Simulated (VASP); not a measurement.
# WC in VASP: single point with PBE

Aim: the single point of WC with PBE.

All numbers are computed with VASP 6.6.1; they aren't measurements. Logs are shortened: lines on timing, memory, paths and dates and some standing lists are left out, and cuts for length are marked.

## Step 1: The cell of the first run

The cell holds a slab with vacuum, 4 atoms: a = 2.906 Å, b = 2.907 Å, c = 19.255 Å, α = 90.00°, β = 90.00°, γ = 120.00°.

## Step 2: Single point, PBE

Contents of INCAR:

```
ALGO = Normal ; DIPOL = 0.5 0.5 0.500
EDIFF = 1E-6 ; ENCUT = 520
GGA = PE ; GGA_COMPAT = F
IDIPOL = 3 ; ISIF = 2
ISMEAR = -1 ; LASPH = T
LCHARG = F ; LDIPOL = T
LREAL = F ; LWAVE = F
NBANDS = 26 ; NELM = 120
NELMDL = -8 ; PREC = Accurate
SIGMA = 0.1
```

Contents of KPOINTS:

```
k-points
0
Gamma
  7 7 1
```

Contents of POSCAR:

```
WC
1.0
    2.9065000000      0.0000000000      0.0000000000
   -1.4532500000      2.5171030000      0.0000000000
    0.0000000000      0.0000000000     19.2549000000
W C
2 2
Direct
    0.0000000000      0.0000000000      0.3895112413
    0.0000000000      0.0000000000      0.5368295862
    0.6666666667      0.3333333333      0.4631704138
    0.6666666667      0.3333333333      0.6104887587
```

Potentials or basis: VASP PAW PBE potentials, release 64 (W_sv, C).

Started as:

```bash
$ cat potpaw_PBE.64/W_sv/POTCAR potpaw_PBE.64/C/POTCAR > POTCAR
$ mpirun -np 1 vasp_std > vasp.out
```

OUTCAR:

```text
EDIFF = 1E-6
   ENCUT = 520
   GGA = PE
   ISIF = 2
   ISMEAR = -1
   LASPH = T
   LREAL = F
   NELM = 120
   NELMDL = -8
   PREC = Accurate

 ion  position               nearest neighbor table
   1  0.000  0.000  0.390-   3 2.20   3 2.20   3 2.20   2 2.84
   2  0.000  0.000  0.537-   3 2.20   3 2.20   4 2.20   4 2.20   3 2.20   4 2.20   1 2.84
   3  0.667  0.333  0.463-   2 2.20   2 2.20   1 2.20   1 2.20   2 2.20   1 2.20
   4  0.667  0.333  0.610-   2 2.20   2 2.20   2 2.20

  LATTYP: Found a hexagonal cell.
 ALAT       =     2.9065000000
 C/A-ratio  =     6.6247720626

  Lattice vectors:

 A1 = (   2.9065000000,   0.0000000000,   0.0000000000)
 A2 = (  -1.4532500000,   2.5171030000,   0.0000000000)
 A3 = (   0.0000000000,   0.0000000000,  19.2549000000)

Analysis of symmetry for initial positions (statically):
=====================================================================
 Subroutine PRICEL returns:
 Original cell was already a primitive cell.

 Routine SETGRP: Setting up the symmetry group for a
 hexagonal supercell.

 Subroutine GETGRP returns: Found  6 space group operations
 (whereof  6 operations were pure point group operations)
 out of a pool of 24 trial point group operations.

The static configuration has the point symmetry C_3v.

Analysis of symmetry for dynamics (positions and initial velocities):
=====================================================================
 Subroutine PRICEL returns:
 Original cell was already a primitive cell.

 Routine SETGRP: Setting up the symmetry group for a
 hexagonal supercell.

 Subroutine GETGRP returns: Found  6 space group operations
 (whereof  6 operations were pure point group operations)
 out of a pool of 24 trial point group operations.

The dynamic configuration has the point symmetry C_3v.

 Subroutine INISYM returns: Found  6 space group operations
 (whereof  6 operations are pure point group operations),
 and found     1 'primitive' translations

----------------------------------------------------------------------------------------

                                     Primitive cell

  volume of cell :     140.8681

  direct lattice vectors                    reciprocal lattice vectors
     2.906500000  0.000000000  0.000000000     0.344056425  0.198641057  0.000000000
    -1.453250000  2.517103000  0.000000000     0.000000000  0.397282114  0.000000000
     0.000000000  0.000000000 19.254900000     0.000000000  0.000000000  0.051934832

  length of vectors
     2.906500000  2.906500142 19.254900000     0.397282133  0.397282114  0.051934832

  position of ions in fractional coordinates (direct lattice)
     0.000000000  0.000000000  0.389511241
     0.000000000  0.000000000  0.536829586
     0.666666667  0.333333333  0.463170414
     0.666666667  0.333333333  0.610488759

  ion indices of the primitive-cell ions
   primitive index   ion index
                 1           1
                 2           2
                 3           3
                 4           4

----------------------------------------------------------------------------------------

 KPOINTS: k-points

Automatic generation of k-mesh.
 Grid dimensions read from file:
 generate k-points for:    7    7    1

 Generating k-lattice:

  Cartesian coordinates                     Fractional coordinates (reciprocal lattice)
     0.049150918  0.028377294  0.000000000     0.142857143 -0.000000000  0.000000000
     0.000000000  0.056754588  0.000000000     0.000000000  0.142857143  0.000000000
     0.000000000  0.000000000  0.051934832     0.000000000  0.000000000  1.000000000

  Length of vectors
     0.056754590  0.056754588  0.051934832

  Shift w.r.t. Gamma in fractional coordinates (k-lattice)
     0.000000000  0.000000000  0.000000000

 Subroutine IBZKPT returns following result:
 ===========================================

 Found      8 irreducible k-points:

 Following reciprocal coordinates:
            Coordinates               Weight
  0.000000  0.000000  0.000000      1.000000
  0.142857  0.000000  0.000000      6.000000
  0.285714  0.000000  0.000000      6.000000
  0.428571  0.000000  0.000000      6.000000
  0.142857  0.142857  0.000000      6.000000
  0.285714  0.142857  0.000000     12.000000
  0.428571  0.142857  0.000000      6.000000
  0.285714  0.285714  0.000000      6.000000
   k-points           NKPTS =      8   k-points in BZ     NKDIM =      8   number of bands    NBANDS=     26
   number of dos      NEDOS =    301   number of ions     NIONS =      4
   total plane-waves  NPLWV =  82944
   dimension x,y,z NGX =    24 NGY =   24 NGZ =  144
   dimension x,y,z NGXF=    48 NGYF=   48 NGZF=  288
   ions per type =               2   2
   NGX,Y,Z   is equivalent  to a cutoff of  13.73, 13.73, 12.43 a.u.
   NGXF,Y,Z  is equivalent  to a cutoff of  27.46, 27.46, 24.87 a.u.
 SYSTEM =  unknown system
   PREC   = accura    normal or accurate (medium, high low for compatibility)
   ISTART =      0    job   : 0-new  1-cont  2-samecut
   ICHARG =      2    charge: 1-file 2-atom 10-const
   ISPIN  =      1    spin polarized calculation?
   LNONCOLLINEAR =      F non collinear calculations
   LSORBIT =      F    spin-orbit coupling
   LASPH  =      T    aspherical Exc in radial PAW
   ENCUT  =  520.0 eV  38.22 Ry    6.18 a.u.   5.40  5.40 35.80*2*pi/ulx,y,z
   NELM   =    120;   NELMIN=  2; NELMDL= -8     # of ELM steps
   EDIFF  = 0.1E-05   stopping-criterion for ELM
   LREAL  =      F    real-space projection
   EDIFFG = 0.1E-04   stopping-criterion for IOM
   NSW    =      0    number of steps for IOM
   IBRION =     -1    ionic relax: 0-MD 1-quasi-New 2-CG
   NFREE  =      0    steps in history (QN), initial steepest desc. (CG)
   ISIF   =      2    stress and relaxation
   ISYM   =      2    0-nonsym 1-usesym 2-fastsym
   POTIM  = 0.5000    time-step for ionic-motion
   TEBEG  =    0.0;   TEEND  =   0.0 temperature during run
   PSTRESS=    0.0 pullay stress
   NELECT =      36.0000    total number of electrons
   NUPDOWN=      -1.0000    fix difference up-down
   EMIN   =  10.00;   EMAX   =-10.00  energy-range for DOS
   EFERMI =   0.00;   METHOD = LEGACY
   ISMEAR =    -1;   SIGMA  =   0.10  broadening in eV -4-tet -1-fermi 0-gaus
   EFERMI_NEDOS =   21; number of points for ismear=-14 and -15
   IALGO  =     38    algorithm
   IMIX   =      4    mixing-type and parameters
     AMIX     =   0.40;   BMIX     =  1.00
     AMIX_MAG =   1.60;   BMIX_MAG =  1.00
  volume/ion in A,a.u.               =      35.22       237.66
  Fermi-wavevector in a.u.,A,eV,Ry     =   1.038895  1.963226 14.684794  1.079302
  Thomas-Fermi vector in A             =   2.173400
   LORBIT       =      0    0 simple, 1 ext, 2 COOP (PROOUT), +10 PAW based schemes
   GGA     = PE    functional components
   LHFCALC =     F    Hartree Fock is set to
   AEXX    =    0.0000 exact exchange contribution
   IVDW    =     0    specifies the selected vdW correction
   LEPSILON=     F    determine dielectric tensor
   LRPA    =     F    only Hartree local field effects (RPA)
 non-spin polarized calculation
  energy-cutoff  :      520.00
  volume of cell :      140.87
 maximum number of plane-waves:      3875
 NGX is ok and might be reduce to    24

 dipolmoment           0.000000      0.000000     -0.030931 electrons x Angstroem

 number of electron      36.0000001 magnetization

 dipolmoment           0.000000      0.000000      0.050756 electrons x Angstroem

 Free energy of the ion-electron system (eV)
  ---------------------------------------------------
  ext. energy  EPLUGINS =         0.00000000
  ---------------------------------------------------
  free energy    TOTEN  =       -39.71490074 eV

  energy without entropy =      -39.63953684  energy(sigma->0) =      -39.67721879

 E-fermi :  -0.6519     XC(G=0):  -5.2166

 val. band max:       -0.7032251227   @ k =   0.4286   0.1429   0.0000
 cond. band min:      -0.6088593397   @ k =   0.4286   0.0000   0.0000
 fundamental gap:      0.0943657830
 Fermi energy:        -0.6519468888

 k-point     1 :       0.0000    0.0000    0.0000
  band No.  band energies     occupation
      1     -74.6943      2.00000
      2     -74.4383      2.00000
      3     -39.1632      2.00000
      4     -38.6779      2.00000
      5     -38.4439      2.00000
      6     -38.4439      2.00000
[... 18 lines left out ...]
     25       4.5623      0.00000
     26       4.5623      0.00000

 k-point     2 :       0.1429    0.0000    0.0000
  band No.  band energies     occupation
      1     -74.6840      2.00000
      2     -74.4274      2.00000
      3     -39.1385      2.00000
      4     -38.6544      2.00000
      5     -38.5896      2.00000
      6     -38.4776      2.00000
[... 18 lines left out ...]
     25       4.6283      0.00000
     26       4.8324      0.00000

 k-point     3 :       0.2857    0.0000    0.0000
  band No.  band energies     occupation
      1     -74.6607      2.00000
      2     -74.4028      2.00000
      3     -39.0835      2.00000
      4     -38.9073      2.00000
      5     -38.8128      2.00000
      6     -38.6009      2.00000
[... 18 lines left out ...]
     25       4.9552      0.00000
     26       5.5205      0.00000

 k-point     4 :       0.4286    0.0000    0.0000
  band No.  band energies     occupation
      1     -74.6420      2.00000
      2     -74.3830      2.00000
      3     -39.1581      2.00000
      4     -39.0709      2.00000
      5     -39.0348      2.00000
      6     -38.6120      2.00000
[... 18 lines left out ...]
     25       5.8949      0.00000
     26       6.3280      0.00000

 k-point     5 :       0.1429    0.1429    0.0000
  band No.  band energies     occupation
      1     -74.6672      2.00000
      2     -74.4096      2.00000
      3     -39.0985      2.00000
      4     -38.8001      2.00000
      5     -38.6993      2.00000
      6     -38.6158      2.00000
[... 18 lines left out ...]
     25       4.8064      0.00000
     26       5.0785      0.00000

 k-point     6 :       0.2857    0.1429    0.0000
  band No.  band energies     occupation
      1     -74.6462      2.00000
      2     -74.3874      2.00000
      3     -39.0595      2.00000
      4     -39.0294      2.00000
      5     -38.9521      2.00000
      6     -38.6623      2.00000
[... 18 lines left out ...]
     25       5.4967      0.00000
     26       6.2863      0.00000

 k-point     7 :       0.4286    0.1429    0.0000
  band No.  band energies     occupation
      1     -74.6368      2.00000
      2     -74.3775      2.00000
      3     -39.1472      2.00000
      4     -39.0603      2.00000
      5     -39.0228      2.00000
      6     -38.7117      2.00000
[... 18 lines left out ...]
     25       6.0722      0.00000
     26       6.8301      0.00000

 k-point     8 :       0.2857    0.2857    0.0000
  band No.  band energies     occupation
      1     -74.6345      2.00000
      2     -74.3751      2.00000
      3     -39.0495      2.00000
      4     -39.0161      2.00000
      5     -38.9584      2.00000
      6     -38.8537      2.00000
[... 18 lines left out ...]
     25       6.0766      0.00000
     26       6.4302      0.00000

------------------------ aborting loop because EDIFF is reached ----------------------------------------

 vacuum level on the upper side and lower side of the slab       (xc-potential included)         0.604        -0.616

  FORCE on cell =-STRESS in cart. coord.  units (eV):
  Direction    XX          YY          ZZ          XY          YZ          ZX
  --------------------------------------------------------------------------------------
  -------------------------------------------------------------------------------------
  Total       -1.7091700     -1.7091702     -6.2847008      0.0000000      0.0000000     -0.0000000
  in kB      -19.4394183    -19.4394209    -71.4796807      0.0000000      0.0000000     -0.0000000
  external PRESSURE =     -36.7861733 kB  Pullay stress =       0.0000000 kB

 VOLUME and BASIS-vectors are now :
 -----------------------------------------------------------------------------
  energy-cutoff  :      520.00
  volume of cell :      140.87
      direct lattice vectors                 reciprocal lattice vectors
     2.906500000  0.000000000  0.000000000     0.344056425  0.198641057  0.000000000
    -1.453250000  2.517103000  0.000000000     0.000000000  0.397282114  0.000000000
     0.000000000  0.000000000 19.254900000     0.000000000  0.000000000  0.051934832

 POSITION                                       TOTAL-FORCE (eV/Angst)
 -----------------------------------------------------------------------------------
      0.00000      0.00000      7.50000        -0.000000      0.000000      0.782983
      0.00000      0.00000     10.33660        -0.000000     -0.000000      5.404558
      1.45325      0.83903      8.91830         0.000000     -0.000000     -1.670036
      1.45325      0.83903     11.75490         0.000000     -0.000000     -4.517505
 -----------------------------------------------------------------------------------
    total drift:                               -0.000000      0.000001      0.000051

  FREE ENERGIE OF THE ION-ELECTRON SYSTEM (eV)
  ---------------------------------------------------
  free  energy   TOTEN  =       -39.7149007447 eV

  energy  without entropy=      -39.6395368355  energy(sigma->0) =      -39.67721879

 vacuum level on the upper side and lower side of the slab         5.602         4.331
```

Wall time 75 s (1 thread of Intel Xeon 8481C, shared host); peak memory 0.27 GiB.

Results:

* Free energy: -39.7149 eV
* Largest force: 5.405 eV/Å
* Band gap on the k mesh: zero (bands 18 and 19 overlap by 0.58 eV)

Forces in eV/Å, atoms in the order of the input:
```
W    0.000  0.000  0.783
W    0.000  0.000  5.405
C    0.000  0.000 -1.670
C    0.000  0.000 -4.518
```

Caveat: spin-orbit coupling is left out, which moves the levels of the heavy elements.

The gap in the log of VASP goes by the Fermi energy; the results here count the filled bands.